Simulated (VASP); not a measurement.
# As in VASP: single point with r2SCAN+rVV10

Aim: the single point of As with r2SCAN+rVV10.

Program: VASP 6.6.1. These are calculated values, not measurements. Logs are shortened: lines on timing, memory, paths and dates and some standing lists are left out, and cuts for length are marked.

**1. The cell of the first run**

The cell holds a sheet with vacuum, 2 atoms: a = 3.560 Å, b = 3.560 Å, c = 26.600 Å, α = 90.00°, β = 90.00°, γ = 120.00°.

**2. Single point, r2SCAN+rVV10**

POSCAR

```
As
1.0
    3.5595566929      0.0000000000      0.0000000000
   -1.7797783464      3.0826665222      0.0000000000
    0.0000000000      0.0000000000     26.6000000028
As
2
Direct
    0.3333333333      0.6666666667      0.2636903896
    0.6666666667      0.3333333333      0.3152569788
```

INCAR.step1

```
SYSTEM = As
ALGO = Normal ; DIPOL = 0.5 0.5 0.289
EDIFF = 1E-5 ; ENCUT = 440
GGA = PE ; GGA_COMPAT = .False.
IDIPOL = 3 ; ISMEAR = 0
LASPH = .True. ; LCHARG = .False.
LDIPOL = .True. ; LREAL = .False.
LWAVE = .True. ; NBANDS = 12
NELM = 120 ; NELMDL = -8
PREC = Accurate ; SIGMA = 0.03
```

INCAR.step2

```
SYSTEM = As
ALGO = Normal ; BPARAM = 11.95
CPARAM = 0.0093 ; DIPOL = 0.5 0.5 0.289
EDIFF = 1E-6 ; ENCUT = 440
GGA_COMPAT = .False. ; IDIPOL = 3
ISIF = 2 ; ISMEAR = 0
ISTART = 1 ; IVDW_NL = 2
LASPH = .True. ; LCHARG = .False.
LDIPOL = .True. ; LMIXTAU = .True.
LREAL = .False. ; LUSE_VDW = .True.
LWAVE = .False. ; METAGGA = R2SCAN
NBANDS = 12 ; NELM = 120
PREC = Accurate ; SIGMA = 0.03
```

KPOINTS

```
k-points
0
Gamma
  12 12 1
  0 0 0
```

Potentials or basis: VASP PAW PBE potentials, release 64 (As).

Launch:

```
cat potpaw_PBE.64/As/POTCAR > POTCAR
cp INCAR.step1 INCAR
mpirun -np 1 vasp_std > vasp.out
cp INCAR.step2 INCAR
mpirun -np 1 vasp_std > vasp.out
```

OUTCAR:

```text
SYSTEM = As
   BPARAM = 11.95
   EDIFF = 1E-6
   ENCUT = 440
   ISIF = 2
   ISMEAR = 0
   ISTART = 1
   IVDW_NL = 2
   LASPH = .True.
   LREAL = .False.
   METAGGA = R2SCAN
   NELM = 120
   PREC = Accurate

 ion  position               nearest neighbor table
   1  0.333  0.667  0.264-   2 2.47   2 2.47   2 2.47
   2  0.667  0.333  0.315-   1 2.47   1 2.47   1 2.47

  LATTYP: Found a hexagonal cell.
 ALAT       =     3.5595566929
 C/A-ratio  =     7.4728406646

  Lattice vectors:

 A1 = (   3.5595566929,   0.0000000000,   0.0000000000)
 A2 = (  -1.7797783464,   3.0826665222,   0.0000000000)
 A3 = (   0.0000000000,   0.0000000000,  26.6000000028)

Analysis of symmetry for initial positions (statically):
=====================================================================
 Subroutine PRICEL returns:
 Original cell was already a primitive cell.

 Routine SETGRP: Setting up the symmetry group for a
 hexagonal supercell.

 Subroutine GETGRP returns: Found 12 space group operations
 (whereof  6 operations were pure point group operations)
 out of a pool of 24 trial point group operations.

The static configuration has the point symmetry C_3v.
 The point group associated with its full space group is D_3d.

Analysis of symmetry for dynamics (positions and initial velocities):
=====================================================================
 Subroutine PRICEL returns:
 Original cell was already a primitive cell.

 Routine SETGRP: Setting up the symmetry group for a
 hexagonal supercell.

 Subroutine GETGRP returns: Found 12 space group operations
 (whereof  6 operations were pure point group operations)
 out of a pool of 24 trial point group operations.

The dynamic configuration has the point symmetry C_3v.
 The point group associated with its full space group is D_3d.

 Subroutine INISYM returns: Found 12 space group operations
 (whereof  6 operations are pure point group operations),
 and found     1 'primitive' translations

----------------------------------------------------------------------------------------

                                     Primitive cell

  volume of cell :     291.8798

  direct lattice vectors                    reciprocal lattice vectors
     3.559556693  0.000000000  0.000000000     0.280933860  0.162197239  0.000000000
    -1.779778346  3.082666522  0.000000000     0.000000000  0.324394479  0.000000000
     0.000000000  0.000000000 26.600000003     0.000000000  0.000000000  0.037593985

  length of vectors
     3.559556693  3.559556693 26.600000003     0.324394479  0.324394479  0.037593985

  position of ions in fractional coordinates (direct lattice)
     0.333333333  0.666666667  0.263690390
     0.666666667  0.333333333  0.315256979

  ion indices of the primitive-cell ions
   primitive index   ion index
                 1           1
                 2           2

----------------------------------------------------------------------------------------

 KPOINTS: k-points

Automatic generation of k-mesh.
 Grid dimensions read from file:
 generate k-points for:   12   12    1

 Generating k-lattice:

  Cartesian coordinates                     Fractional coordinates (reciprocal lattice)
     0.023411155  0.013516437  0.000000000     0.083333333  0.000000000  0.000000000
     0.000000000  0.027032873  0.000000000     0.000000000  0.083333333  0.000000000
     0.000000000  0.000000000  0.037593985     0.000000000  0.000000000  1.000000000

  Length of vectors
     0.027032873  0.027032873  0.037593985

  Shift w.r.t. Gamma in fractional coordinates (k-lattice)
     0.000000000  0.000000000  0.000000000

 Subroutine IBZKPT returns following result:
 ===========================================

 Found     19 irreducible k-points:

 Following reciprocal coordinates:
            Coordinates               Weight
  0.000000  0.000000  0.000000      1.000000
  0.083333 -0.000000  0.000000      6.000000
  0.166667 -0.000000  0.000000      6.000000
  0.250000 -0.000000  0.000000      6.000000
  0.333333 -0.000000  0.000000      6.000000
  0.416667 -0.000000  0.000000      6.000000
[... 11 lines left out ...]
  0.333333  0.250000  0.000000     12.000000
  0.333333  0.333333  0.000000      2.000000
   k-points           NKPTS =     19   k-points in BZ     NKDIM =     19   number of bands    NBANDS=     12
   number of dos      NEDOS =    301   number of ions     NIONS =      2
   total plane-waves  NPLWV = 110592
   dimension x,y,z NGX =    24 NGY =   24 NGZ =  192
   dimension x,y,z NGXF=    48 NGYF=   48 NGZF=  384
   ions per type =               2
   NGX,Y,Z   is equivalent  to a cutoff of  11.21, 11.21, 12.00 a.u.
   NGXF,Y,Z  is equivalent  to a cutoff of  22.42, 22.42, 24.00 a.u.
 SYSTEM =  As
   PREC   = accura    normal or accurate (medium, high low for compatibility)
   ISTART =      1    job   : 0-new  1-cont  2-samecut
   ICHARG =      0    charge: 1-file 2-atom 10-const
   ISPIN  =      1    spin polarized calculation?
   LNONCOLLINEAR =      F non collinear calculations
   LSORBIT =      F    spin-orbit coupling
   LASPH  =      T    aspherical Exc in radial PAW
   ENCUT  =  440.0 eV  32.34 Ry    5.69 a.u.   6.09  6.09 45.50*2*pi/ulx,y,z
   NELM   =    120;   NELMIN=  2; NELMDL=  0     # of ELM steps
   EDIFF  = 0.1E-05   stopping-criterion for ELM
   LREAL  =      F    real-space projection
   EDIFFG = 0.1E-04   stopping-criterion for IOM
   NSW    =      0    number of steps for IOM
   IBRION =     -1    ionic relax: 0-MD 1-quasi-New 2-CG
   NFREE  =      0    steps in history (QN), initial steepest desc. (CG)
   ISIF   =      2    stress and relaxation
   ISYM   =      2    0-nonsym 1-usesym 2-fastsym
   POTIM  = 0.5000    time-step for ionic-motion
   TEBEG  =    0.0;   TEEND  =   0.0 temperature during run
   PSTRESS=    0.0 pullay stress
   NELECT =      10.0000    total number of electrons
   NUPDOWN=      -1.0000    fix difference up-down
   EMIN   =  10.00;   EMAX   =-10.00  energy-range for DOS
   EFERMI =   0.00;   METHOD = LEGACY
   ISMEAR =     0;   SIGMA  =   0.03  broadening in eV -4-tet -1-fermi 0-gaus
   EFERMI_NEDOS =   21; number of points for ismear=-14 and -15
   IALGO  =     38    algorithm
   IMIX   =      4    mixing-type and parameters
     AMIX     =   0.40;   BMIX     =  1.00
     AMIX_MAG =   1.60;   BMIX_MAG =  1.00
  volume/ion in A,a.u.               =     145.94       984.85
  Fermi-wavevector in a.u.,A,eV,Ry     =   0.531708  1.004783  3.846554  0.282714
  Thomas-Fermi vector in A             =   1.554858
   LORBIT       =      0    0 simple, 1 ext, 2 COOP (PROOUT), +10 PAW based schemes
   METAGGA = R2SCAN    functional components
   LHFCALC =     F    Hartree Fock is set to
   AEXX    =    0.0000 exact exchange contribution
   IVDW_NL    =     2    kernel type
   BPARAM     =11.9500
   IVDW    =     0    specifies the selected vdW correction
   LEPSILON=     F    determine dielectric tensor
   LRPA    =     F    only Hartree local field effects (RPA)
 non-spin polarized calculation
 Gauss-broadening in eV      SIGMA  =   0.03
  energy-cutoff  :      440.00
  volume of cell :      291.88
 maximum number of plane-waves:      6180
   NGX = 13   NGY = 13   NGZ = 91

 number of electron      10.0000000 magnetization

 dipolmoment           0.000000      0.000000      0.000002 electrons x Angstroem

 Free energy of the ion-electron system (eV)
  ---------------------------------------------------
  ext. energy  EPLUGINS =         0.00000000
  ---------------------------------------------------
  free energy    TOTEN  =       -28.99568561 eV

  energy without entropy =      -28.99568561  energy(sigma->0) =      -28.99568561

 E-fermi :  -4.0474     XC(G=0):  -1.9283

 val. band max:       -4.2449387440   @ k =   0.0000   0.0000   0.0000
 cond. band min:      -2.3069761066   @ k =   0.3333  -0.0000   0.0000
 fundamental gap:      1.9379626374
 Fermi energy:        -4.0474303104

 k-point     1 :       0.0000    0.0000    0.0000
  band No.  band energies     occupation
      1     -18.5454      2.00000
      2     -11.5727      2.00000
      3      -4.7733      2.00000
      4      -4.2449      2.00000
      5      -4.2449      2.00000
      6      -1.6861      0.00000
      7      -0.3956      0.00000
      8      -0.3956      0.00000
      9       1.2271      0.00000
     10       1.4294      0.00000
     11       1.7794      0.00000
     12       2.0360      0.00000

 k-point     2 :       0.0833   -0.0000    0.0000
  band No.  band energies     occupation
      1     -18.4446      2.00000
      2     -11.5507      2.00000
      3      -5.1611      2.00000
      4      -4.7252      2.00000
      5      -4.4711      2.00000
      6      -1.1372      0.00000
      7      -0.4067      0.00000
      8      -0.1575      0.00000
      9       1.3605      0.00000
     10       1.5394      0.00000
     11       1.8877      0.00000
     12       2.1506      0.00000

 k-point     3 :       0.1667   -0.0000    0.0000
  band No.  band energies     occupation
      1     -18.1450      2.00000
      2     -11.5386      2.00000
      3      -6.5962      2.00000
      4      -4.9720      2.00000
      5      -4.6208      2.00000
      6      -1.5954      0.00000
      7       0.3139      0.00000
      8       0.4846      0.00000
      9       1.7046      0.00000
     10       1.8808      0.00000
     11       2.2113      0.00000
     12       2.4824      0.00000
[... 211 lines left out ...]
 k-point    18 :       0.3333    0.2500    0.0000
  band No.  band energies     occupation
      1     -15.3317      2.00000
      2     -13.9759      2.00000
      3      -8.6825      2.00000
      4      -6.8155      2.00000
      5      -5.8188      2.00000
      6      -1.6833      0.00000
      7       0.3628      0.00000
      8       1.0126      0.00000
      9       4.1850      0.00000
     10       4.8648      0.00000
     11       5.1549      0.00000
     12       5.5537      0.00000

 k-point    19 :       0.3333    0.3333    0.0000
  band No.  band energies     occupation
      1     -14.6363      2.00000
      2     -14.6363      2.00000
      3      -8.9405      2.00000
      4      -6.2924      2.00000
      5      -6.2924      2.00000
      6      -1.9453      0.00000
      7       0.8925      0.00000
      8       0.8925      0.00000
      9       4.5588      0.00000
     10       5.5052      0.00000
     11       5.5055      0.00000
     12       6.2463      0.00000

------------------------ aborting loop because EDIFF is reached ----------------------------------------

 vacuum level on the upper side and lower side of the slab       (xc-potential included)         0.059         0.057

  FORCE on cell =-STRESS in cart. coord.  units (eV):
  Direction    XX          YY          ZZ          XY          YZ          ZX
  --------------------------------------------------------------------------------------
  -------------------------------------------------------------------------------------
  Total        0.0937489      0.0937489      0.1242413      0.0000000     -0.0000000      0.0000000
  in kB        0.5146033      0.5146033      0.6819813      0.0000000     -0.0000000      0.0000000
  external PRESSURE =       0.5703960 kB  Pullay stress =       0.0000000 kB

 VOLUME and BASIS-vectors are now :
 -----------------------------------------------------------------------------
  energy-cutoff  :      440.00
  volume of cell :      291.88
      direct lattice vectors                 reciprocal lattice vectors
     3.559556693  0.000000000  0.000000000     0.280933860  0.162197239  0.000000000
    -1.779778346  3.082666522  0.000000000     0.000000000  0.324394479  0.000000000
     0.000000000  0.000000000 26.600000003     0.000000000  0.000000000  0.037593985

 POSITION                                       TOTAL-FORCE (eV/Angst)
 -----------------------------------------------------------------------------------
     -0.00000      2.05511      7.01416         0.000000     -0.000000     -0.100321
      1.77978      1.02756      8.38584        -0.000000      0.000000      0.100321
 -----------------------------------------------------------------------------------
    total drift:                               -0.000000     -0.000001      0.000047

  FREE ENERGIE OF THE ION-ELECTRON SYSTEM (eV)
  ---------------------------------------------------
  free  energy   TOTEN  =       -28.9956856083 eV

  energy  without entropy=      -28.9956856083  energy(sigma->0) =      -28.99568561

 vacuum level on the upper side and lower side of the slab         1.518         1.518
```

Run time: 5.3 min. Hardware: 1 thread of Intel Xeon 8481C, shared host; peak memory 0.75 GiB.

Results:

| Item | Value |
| --- | --- |
| Free energy | -28.9957 eV |
| Largest force | 0.100 eV/Å |
| Band gap on the k mesh | 1.94 eV (least direct gap 2.45 eV) |

Forces in eV/Å, atoms in the order of the input:
```
As   0.000  0.000 -0.100
As   0.000  0.000  0.100
```

Levels at points of the mesh, in eV from the valence-band top:
| k point | band 3 | band 4 | band 5 | band 6 | band 7 | band 8 |
| --- | --- | --- | --- | --- | --- | --- |
| (0.00, 0.00, 0.00) | -0.53 | 0.00 | 0.00 | 2.56 | 3.85 | 3.85 |
| (0.50, 0.00, 0.00) | -3.54 | -2.05 | -1.59 | 2.30 | 3.54 | 5.01 |

Caveat: the PAW data sets were made with another functional, which shifts forces and pressure a little.
